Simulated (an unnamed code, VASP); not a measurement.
Se in VASP and in the unnamed code

Contents of INCAR:

```
PREC = Accurate
ENCUT = 600
EDIFF = 1E-6
ISMEAR = 0
SIGMA = 0.1
LREAL = F
LASPH = T
NELM = 100
ALGO = Normal
ISIF = 3
LWAVE = F
LCHARG = F
GGA = PE
IBRION = 2
NSW = 90
EDIFFG = -0.04
```

KPOINTS

```
Automatic mesh
0
Gamma
  4 4 4
```

The input POSCAR:

```
Se
1.0
    4.5712975285      0.0000000000      0.0000000000
    0.0000000000      4.5712975285      0.0000000000
    0.0000000000      0.0000000000      6.1676865541
Se
4
Direct
    0.0780300000      0.0780300000      0.5000000000
    0.4219700000      0.5780300000      0.7500000000
    0.5780300000      0.4219700000      0.2500000000
    0.9219700000      0.9219700000      0.0000000000
```

Input for the unnamed code:

```yaml
crystal:
  lattice:
    - [4.5712975285, 0.0, 0.0]
    - [0.0, 4.5712975285, 0.0]
    - [0.0, 0.0, 6.1676865541]
  atoms:
    - { symbol: Se, position: [0.07803, 0.07803, 0.5] }
    - { symbol: Se, position: [0.42197, 0.57803, 0.75] }
    - { symbol: Se, position: [0.57803, 0.42197, 0.25] }
    - { symbol: Se, position: [0.92197, 0.92197, 0.0] }
basis:
  ecutwfc: 420
kpoints:
  mp_grid: { grid: [4, 4, 4] }
hamiltonian:
  xc: pbe
scf:
  occupations: { method: gaussian, width: 0.1 }
  lower_state_search: "off"
output:
  forces: true
  stress: true
  eigenvalues: true
relax:
  adjacent_minimum: "off"
  f_tol: 0.04
  max_steps: 70
  cell: { stress_tol: 0.4 }
```

Alike in both runs: task relaxation of cell and atoms; functional PBE; k mesh 4 × 4 × 4; occupations gaussian, width 0.1 eV; no spin polarisation.

|  | VASP | unnamed code |
| --- | --- | --- |
| version | VASP 6.6.1 | unnamed code |
| potentials or method | VASP PAW PBE potentials, release 64 (Se), cutoff 600 eV | scalar-relativistic, plane waves, PAW |
| valence electrons in the cell | 24 | 64 |

```csv
,VASP,unnamed code,unnamed code less VASP
relaxed volume (Å³/atom),24.52,24.03,-0.497
relaxed cell length with the largest relative difference (Å),6.670,6.615,-0.0558
```

VASP's potentials hold 24 valence electrons a cell and the unnamed code's 64, so a difference there can come from the potentials and not from the codes.

Noted on VASP's run: the volume moved by over 15 %.
